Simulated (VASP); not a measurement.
# Ba6As (Im-3m) in VASP: single point with PBE

Aim: the single point of Ba6As with PBE.

Everything below comes from runs of VASP 6.6.1. Logs are shortened: lines on timing, memory, paths and dates and some standing lists are left out, and cuts for length are marked.

### Step 1. The cell of the first run

Symmetry: Im-3m, No. 229, cubic system. Conventional cell: a = 8.690 Å, b = 8.690 Å, c = 8.690 Å, α = 90.00°, β = 90.00°, γ = 90.00°. Ba (site symmetry 4mm) has 1 As at 2.53 Å within 3.3 Å. Within 3.3 Å of As (site symmetry m-3m) lie 6 Ba at 2.53 Å.

The cell was generated, and may not be a known phase.

### Step 2. Single point, PBE

INCAR

```
  PREC = Accurate
  ENCUT = 500
  EDIFF = 1E-6
  ISMEAR = 0
  SIGMA = 0.1
  LREAL = False
  LASPH = True
  NELM = 120
  ALGO = Normal
  ISIF = 2
  LWAVE = False
  LCHARG = False
  GGA = PE
  NBANDS = 42
  GGA_COMPAT = False
```

KPOINTS

```
regular mesh
0
Gamma
  4 4 4
```

POSCAR

```
Ba6As
1.0
   -4.3451052100      4.3451052100      4.3451052100
    4.3451052100     -4.3451052100      4.3451052100
    4.3451052100      4.3451052100     -4.3451052100
Ba As
6 1
Direct
    0.0000000000      0.2913928600      0.2913928600
    0.0000000000      0.7086071400      0.7086071400
    0.2913928600      0.0000000000      0.2913928600
    0.7086071400      0.0000000000      0.7086071400
    0.2913928600      0.2913928600      0.0000000000
    0.7086071400      0.7086071400      0.0000000000
    0.0000000000      0.0000000000      0.0000000000
```

Potentials or basis: VASP PAW PBE potentials, release 64 (Ba_sv, As).

Started as:

```bash
$ cat potpaw_PBE.64/Ba_sv/POTCAR potpaw_PBE.64/As/POTCAR > POTCAR
$ mpirun -np 1 vasp_std > vasp.out
```

OUTCAR:

```text
PREC = Accurate
   ENCUT = 500
   EDIFF = 1E-6
   ISMEAR = 0
   LREAL = False
   LASPH = True
   NELM = 120
   ISIF = 2
   GGA = PE

 ion  position               nearest neighbor table
   1  0.000  0.291  0.291-   7 2.53   5 3.58   3 3.58   4 3.58   6 3.58   2 3.63
   2  0.000  0.709  0.709-   7 2.53   3 3.58   4 3.58   6 3.58   5 3.58   1 3.63
   3  0.291  0.000  0.291-   7 2.53   5 3.58   1 3.58   2 3.58   6 3.58   4 3.63
   4  0.709  0.000  0.709-   7 2.53   1 3.58   2 3.58   6 3.58   5 3.58   3 3.63
   5  0.291  0.291  0.000-   7 2.53   3 3.58   1 3.58   2 3.58   4 3.58   6 3.63
   6  0.709  0.709  0.000-   7 2.53   1 3.58   2 3.58   4 3.58   3 3.58   5 3.63
   7  0.000  0.000  0.000-   1 2.53   2 2.53   3 2.53   4 2.53   5 2.53   6 2.53

  LATTYP: Found a body centered cubic cell.
 ALAT       =     8.6902104200

  Lattice vectors:

 A1 = (  -4.3451052100,   4.3451052100,   4.3451052100)
 A2 = (   4.3451052100,  -4.3451052100,   4.3451052100)
 A3 = (   4.3451052100,   4.3451052100,  -4.3451052100)

Analysis of symmetry for initial positions (statically):
=====================================================================
 Subroutine PRICEL returns:
 Original cell was already a primitive cell.

 Routine SETGRP: Setting up the symmetry group for a
 body centered cubic supercell.

 Subroutine GETGRP returns: Found 48 space group operations
 (whereof 48 operations were pure point group operations)
 out of a pool of 48 trial point group operations.

The static configuration has the point symmetry O_h .

Analysis of symmetry for dynamics (positions and initial velocities):
=====================================================================
 Subroutine PRICEL returns:
 Original cell was already a primitive cell.

 Routine SETGRP: Setting up the symmetry group for a
 body centered cubic supercell.

 Subroutine GETGRP returns: Found 48 space group operations
 (whereof 48 operations were pure point group operations)
 out of a pool of 48 trial point group operations.

The dynamic configuration has the point symmetry O_h .

 Subroutine INISYM returns: Found 48 space group operations
 (whereof 48 operations are pure point group operations),
 and found     1 'primitive' translations

----------------------------------------------------------------------------------------

                                     Primitive cell

  volume of cell :     328.1413

  direct lattice vectors                    reciprocal lattice vectors
    -4.345105210  4.345105210  4.345105210     0.000000000  0.115072012  0.115072012
     4.345105210 -4.345105210  4.345105210     0.115072012  0.000000000  0.115072012
     4.345105210  4.345105210 -4.345105210     0.115072012  0.115072012  0.000000000

  length of vectors
     7.525942988  7.525942988  7.525942988     0.162736400  0.162736400  0.162736400

  position of ions in fractional coordinates (direct lattice)
     0.000000000  0.291392860  0.291392860
     0.000000000  0.708607140  0.708607140
     0.291392860  0.000000000  0.291392860
     0.708607140  0.000000000  0.708607140
     0.291392860  0.291392860  0.000000000
     0.708607140  0.708607140  0.000000000
     0.000000000  0.000000000  0.000000000

  ion indices of the primitive-cell ions
   primitive index   ion index
                 1           1
                 2           2
                 3           3
                 4           4
                 5           5
                 6           6
                 7           7

----------------------------------------------------------------------------------------

 KPOINTS: regular mesh

Automatic generation of k-mesh.
 Grid dimensions read from file:
 generate k-points for:    4    4    4

 Generating k-lattice:

  Cartesian coordinates                     Fractional coordinates (reciprocal lattice)
     0.000000000  0.028768003  0.028768003     0.250000000  0.000000000  0.000000000
     0.028768003  0.000000000  0.028768003     0.000000000  0.250000000  0.000000000
     0.028768003  0.028768003  0.000000000     0.000000000  0.000000000  0.250000000

  Length of vectors
     0.040684100  0.040684100  0.040684100

  Shift w.r.t. Gamma in fractional coordinates (k-lattice)
     0.000000000  0.000000000  0.000000000

 Subroutine IBZKPT returns following result:
 ===========================================

 Found      8 irreducible k-points:

 Following reciprocal coordinates:
            Coordinates               Weight
  0.000000  0.000000  0.000000      1.000000
  0.250000  0.000000  0.000000     12.000000
  0.500000  0.000000  0.000000      6.000000
  0.250000  0.250000  0.000000     24.000000
  0.250000  0.250000  0.250000      2.000000
 -0.250000  0.250000  0.250000      6.000000
  0.500000  0.500000  0.250000     12.000000
  0.500000  0.500000  0.500000      1.000000
   k-points           NKPTS =      8   k-points in BZ     NKDIM =      8   number of bands    NBANDS=     42
   number of dos      NEDOS =    301   number of ions     NIONS =      7
   total plane-waves  NPLWV = 175616
   dimension x,y,z NGX =    56 NGY =   56 NGZ =   56
   dimension x,y,z NGXF=   112 NGYF=  112 NGZF=  112
   ions per type =               6   1
   NGX,Y,Z   is equivalent  to a cutoff of  12.37, 12.37, 12.37 a.u.
   NGXF,Y,Z  is equivalent  to a cutoff of  24.74, 24.74, 24.74 a.u.
 SYSTEM =  unknown system
   PREC   = accura    normal or accurate (medium, high low for compatibility)
   ISTART =      0    job   : 0-new  1-cont  2-samecut
   ICHARG =      2    charge: 1-file 2-atom 10-const
   ISPIN  =      1    spin polarized calculation?
   LNONCOLLINEAR =      F non collinear calculations
   LSORBIT =      F    spin-orbit coupling
   LASPH  =      T    aspherical Exc in radial PAW
   ENCUT  =  500.0 eV  36.75 Ry    6.06 a.u.  13.72 13.72 13.72*2*pi/ulx,y,z
   NELM   =    120;   NELMIN=  2; NELMDL= -5     # of ELM steps
   EDIFF  = 0.1E-05   stopping-criterion for ELM
   LREAL  =      F    real-space projection
[... 7 lines left out ...]
   TEBEG  =    0.0;   TEEND  =   0.0 temperature during run
   PSTRESS=    0.0 pullay stress
   NELECT =      65.0000    total number of electrons
   NUPDOWN=      -1.0000    fix difference up-down
   EMIN   =  10.00;   EMAX   =-10.00  energy-range for DOS
   EFERMI =   0.00;   METHOD = LEGACY
   ISMEAR =     0;   SIGMA  =   0.10  broadening in eV -4-tet -1-fermi 0-gaus
   EFERMI_NEDOS =   21; number of points for ismear=-14 and -15
   IALGO  =     38    algorithm
   IMIX   =      4    mixing-type and parameters
     AMIX     =   0.40;   BMIX     =  1.00
     AMIX_MAG =   1.60;   BMIX_MAG =  1.00
  volume/ion in A,a.u.               =      46.88       316.34
  Fermi-wavevector in a.u.,A,eV,Ry     =   0.954316  1.803396 12.391091  0.910720
  Thomas-Fermi vector in A             =   2.083052
   LORBIT       =      0    0 simple, 1 ext, 2 COOP (PROOUT), +10 PAW based schemes
   GGA     = PE    functional components
   LHFCALC =     F    Hartree Fock is set to
   AEXX    =    0.0000 exact exchange contribution
   IVDW    =     0    specifies the selected vdW correction
   LEPSILON=     F    determine dielectric tensor
   LRPA    =     F    only Hartree local field effects (RPA)
 non-spin polarized calculation
 Gauss-broadening in eV      SIGMA  =   0.10
  energy-cutoff  :      500.00
  volume of cell :      328.14
 maximum number of plane-waves:      8440
 NGX is ok and might be reduce to    56
   NGX = 27   NGY = 27   NGZ = 27

 number of electron      64.9999999 magnetization

 Free energy of the ion-electron system (eV)
  ---------------------------------------------------
  ext. energy  EPLUGINS =         0.00000000
  ---------------------------------------------------
  free energy    TOTEN  =        -8.01468598 eV

  energy without entropy =       -7.95710341  energy(sigma->0) =       -7.98589469

 E-fermi :   2.5167     XC(G=0):  -7.9316

 val. band max:        2.4772429830   @ k =   0.5000   0.5000   0.2500
 cond. band min:       2.5326727490   @ k =   0.5000   0.5000   0.2500
 fundamental gap:      0.0554297659
 Fermi energy:         2.5167222609

 k-point     1 :       0.0000    0.0000    0.0000
  band No.  band energies     occupation
      1     -26.2378      2.00000
      2     -25.9043      2.00000
      3     -25.9043      2.00000
      4     -25.9043      2.00000
      5     -25.8505      2.00000
      6     -25.8505      2.00000
[... 34 lines left out ...]
     41       3.8750      0.00000
     42       3.8839      0.00000

 k-point     2 :       0.2500    0.0000    0.0000
  band No.  band energies     occupation
      1     -26.2178      2.00000
      2     -25.9470      2.00000
      3     -25.9421      2.00000
      4     -25.9043      2.00000
      5     -25.8346      2.00000
      6     -25.8062      2.00000
[... 34 lines left out ...]
     41       4.2032      0.00000
     42       4.2601      0.00000

 k-point     3 :       0.5000    0.0000    0.0000
  band No.  band energies     occupation
      1     -26.1933      2.00000
      2     -25.9771      2.00000
      3     -25.9718      2.00000
      4     -25.9044      2.00000
      5     -25.8259      2.00000
      6     -25.7799      2.00000
[... 34 lines left out ...]
     41       4.3899      0.00000
     42       4.4890      0.00000

 k-point     4 :       0.2500    0.2500    0.0000
  band No.  band energies     occupation
      1     -26.1943      2.00000
      2     -25.9745      2.00000
      3     -25.9491      2.00000
      4     -25.9388      2.00000
      5     -25.8069      2.00000
      6     -25.7889      2.00000
[... 34 lines left out ...]
     41       4.2343      0.00000
     42       4.4482      0.00000

 k-point     5 :       0.2500    0.2500    0.2500
  band No.  band energies     occupation
      1     -26.1694      2.00000
      2     -25.9744      2.00000
      3     -25.9744      2.00000
      4     -25.9744      2.00000
      5     -25.7799      2.00000
      6     -25.7799      2.00000
[... 34 lines left out ...]
     41       4.0539      0.00000
     42       5.0227      0.00000

 k-point     6 :      -0.2500    0.2500    0.2500
  band No.  band energies     occupation
      1     -26.2142      2.00000
      2     -25.9744      2.00000
      3     -25.9044      2.00000
      4     -25.9044      2.00000
      5     -25.8531      2.00000
      6     -25.8018      2.00000
[... 34 lines left out ...]
     41       4.0949      0.00000
     42       4.4793      0.00000

 k-point     7 :       0.5000    0.5000    0.2500
  band No.  band energies     occupation
      1     -26.2120      2.00000
      2     -25.9511      2.00000
      3     -25.9411      2.00000
      4     -25.9045      2.00000
      5     -25.8365      2.00000
      6     -25.8075      2.00000
[... 34 lines left out ...]
     41       4.2998      0.00000
     42       4.4111      0.00000

 k-point     8 :       0.5000    0.5000    0.5000
  band No.  band energies     occupation
      1     -26.2279      2.00000
      2     -25.9046      2.00000
      3     -25.9046      2.00000
      4     -25.9046      2.00000
      5     -25.8557      2.00000
      6     -25.8557      2.00000
[... 34 lines left out ...]
     41       3.9727      0.00000
     42       3.9727      0.00000

------------------------ aborting loop because EDIFF is reached ----------------------------------------

  FORCE on cell =-STRESS in cart. coord.  units (eV):
  Direction    XX          YY          ZZ          XY          YZ          ZX
  --------------------------------------------------------------------------------------
  -------------------------------------------------------------------------------------
  Total       31.6410767     31.6410767     31.6410767      0.0000000      0.0000000     -0.0000000
  in kB      154.4902066    154.4902066    154.4902066      0.0000000      0.0000000     -0.0000000
  external PRESSURE =     154.4902066 kB  Pullay stress =       0.0000000 kB

 VOLUME and BASIS-vectors are now :
 -----------------------------------------------------------------------------
  energy-cutoff  :      500.00
  volume of cell :      328.14
      direct lattice vectors                 reciprocal lattice vectors
    -4.345105210  4.345105210  4.345105210     0.000000000  0.115072012  0.115072012
     4.345105210 -4.345105210  4.345105210     0.115072012  0.000000000  0.115072012
     4.345105210  4.345105210 -4.345105210     0.115072012  0.115072012  0.000000000

 POSITION                                       TOTAL-FORCE (eV/Angst)
 -----------------------------------------------------------------------------------
      2.53227      0.00000      0.00000         6.262800     -0.000000     -0.000000
      6.15795      0.00000      0.00000        -6.262800     -0.000000     -0.000000
      0.00000      2.53227      0.00000        -0.000000      6.262800     -0.000000
      0.00000      6.15795      0.00000        -0.000000     -6.262800     -0.000000
      0.00000      0.00000      2.53227        -0.000000     -0.000000      6.262800
      0.00000      0.00000      6.15795        -0.000000     -0.000000     -6.262800
      0.00000      0.00000      0.00000        -0.000000     -0.000000      0.000000
 -----------------------------------------------------------------------------------
    total drift:                                0.000000     -0.000000     -0.000000

  FREE ENERGIE OF THE ION-ELECTRON SYSTEM (eV)
  ---------------------------------------------------
  free  energy   TOTEN  =        -8.0146859760 eV

  energy  without entropy=       -7.9571034074  energy(sigma->0) =       -7.98589469
```

It took 2 min on 1 thread of Intel Xeon (Emerald Rapids), shared host; peak memory 0.47 GiB.

Results:

| Quantity | Value |
| --- | --- |
| Free energy | -8.0147 eV |
| Pressure | 15.4 GPa |
| Largest force | 6.263 eV/Å |
| Band gap on the k mesh | zero (an odd number of electrons rules out a gap without spin polarisation) |

Forces on the atoms (eV/Å):
```
Ba   6.263  0.000  0.000
Ba  -6.263  0.000  0.000
Ba   0.000  6.263  0.000
Ba   0.000 -6.263  0.000
Ba   0.000  0.000  6.263
Ba   0.000  0.000 -6.263
As   0.000  0.000  0.000
```

Caveat: the cell stands under pressure; spin-orbit coupling is left out, which moves the levels of the heavy elements; forces of over 1 eV/Å act on the atoms, so gaps and moduli don't describe the material at rest.

The gap in the log of VASP goes by the Fermi energy; the results here count the filled bands.